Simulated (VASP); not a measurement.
Wanted: the native input for a VASP 6.6.1 run.

```
Task                   : single point
Functional             : LDA
Potentials or basis    : VASP PAW LDA potentials, release 64 (B)
Cutoff                 : 500 eV
k mesh                 : 25 × 25 × 23
Occupations            : fermi-dirac, width 0.08 eV
Spin                   : no spin polarisation
Dipole correction      : no
Further INCAR settings : ALGO = Normal; EDIFF = 1e-06; NBANDS = 8
```

The structure of B lies in POSCAR:

```
B
1.0
    1.5899936275      0.0000000000      0.0000000000
   -0.7949968138      1.3769748733      0.0000000000
    0.0000000000      0.0000000000      1.6954392932
B
1
Direct
    0.0000000000      0.0000000000      0.0000000000
```

This isn't the form of B at room conditions, which is rhombohedral.

One way to write it, as run:

INCAR

```
SYSTEM = B
  ALGO = Normal
  EDIFF = 1E-6
  ENCUT = 500
  GGA_COMPAT = .False.
  ISIF = 2
  ISMEAR = -1
  LASPH = .True.
  LCHARG = .False.
  LREAL = .False.
  LWAVE = .False.
  NBANDS = 8
  NELM = 120
  PREC = Accurate
  SIGMA = 0.08
```

KPOINTS

```
k-points
0
Gamma
  25 25 23
  0 0 0
```

Potentials or basis: VASP PAW LDA potentials, release 64 (B).

Run with:

```console
$ cat potpaw_LDA.64/B/POTCAR > POTCAR
$ mpirun -np 1 vasp_std > vasp.out
```

It gave:

```yaml
Pressure: 331.6 GPa
Band_gap_on_the_k_mesh: zero (an odd number of electrons rules out a gap without spin polarisation)
```

Caveat: the cell stands under pressure; an odd number of electrons without spin polarisation forces a metal; a magnetic or distorted state may lie lower.

It took 6.5 s on 1 thread of Intel(R) Xeon(R) Processor (Emerald Rapids), with other jobs on the host, peak memory 0.12 GiB.
